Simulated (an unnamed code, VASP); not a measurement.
## Two plane-wave programs on Br

Contents of INCAR:

```
ALGO = Normal
EDIFF = 1E-6
EDIFFG = -0.01
ENCUT = 600
GGA = PS
IBRION = 2
ISIF = 3
ISMEAR = -1
IVDW = 13
LASPH = True
LCHARG = False
LREAL = False
LWAVE = False
NELM = 60
NSW = 60
PREC = Accurate
SIGMA = 0.05
```

The input KPOINTS:

```
k-points
0
Gamma
  13 13 13
```

File POSCAR:

```
Br
1.0
   -1.2867684050      1.7199972000      3.5779911600
    1.2867684050     -1.7199972000      3.5779911600
    1.2867684050      1.7199972000     -3.5779911600
Br
1
Direct
    0.0000000000      0.0000000000      0.0000000000
```

Contents of input.yaml:

```yaml
crystal:
  lattice:
    - [-1.286768405, 1.7199972, 3.57799116]
    - [1.286768405, -1.7199972, 3.57799116]
    - [1.286768405, 1.7199972, -3.57799116]
  atoms:
    - { symbol: Br, position: [0.0, 0.0, 0.0] }
hamiltonian:
  xc: pbesol
  pseudopotentials: { kind: paw }
  dispersion: d4
kpoints:
  mp_grid: { grid: [13, 13, 13] }
scf:
  occupations: { method: fermi_dirac, width: 0.05 }
output:
  forces: true
  stress: true
  eigenvalues: true
  write_density: true
  write_potential: true
  elf: true
  volumetric_format: npy
relax:
  f_tol: 0.01
  max_steps: 40
  cell: { stress_tol: 0.05 }
```

Alike in both runs: task relaxation of cell and atoms; functional PBEsol; dispersion D4; k mesh 13 × 13 × 13; occupations fermi-dirac, width 0.05 eV; no spin polarisation.

|  | VASP | unnamed code |
| --- | --- | --- |
| version | VASP 6.6.1 | unnamed code |
| potentials or method | VASP PAW PBE potentials, release 64 (Br) | unnamed-code PAW |
| plane-wave cutoff (eV) | 600 | 420 |
| valence electrons in the cell | 7 | 7 |

The unnamed code gave:

```
gap on the k mesh at the Fermi level, each at its own relaxed structure (eV)  : none
relaxed volume (Å³/atom)                                                      : 28.40
relaxed length of the cell vector where the two differ most in proportion (Å) : 3.964
```

Question: Estimate VASP's values.

Answer: gap on the k mesh at the Fermi level, each at its own relaxed structure (eV): none; relaxed volume (Å³/atom): 28.45; relaxed length of the cell vector where the two differ most in proportion (Å): 3.967.

VASP's potentials were made for PBE, not for PBEsol. A gap of «none» marks a metal or a gap that the smearing closes.

Noted on the unnamed code's run: the plane-wave basis is chosen anew once the cell has moved, so the energies of steps on either side of that aren't comparable.

Cost of the runs:

|  | VASP | unnamed code |
| --- | --- | --- |
| wall time | not given | 23 s |
| run on | 1 core | 2 threads |
| processor | Intel Xeon 6975P-C (Granite Rapids) | Arm Neoverse V1 |
| launch command | `mpirun -np 1 vasp_std > vasp.out` | `dft run input.yaml --threads 2 --pin off --max-ram 5632MiB --backend cpu --events-out ev --progress --plain --runs-dir out` |

Each time is that of a single run on a shared host, so it is rough. The unnamed code's time covers its whole relaxation, of 6 steps. The unnamed code was a development build.
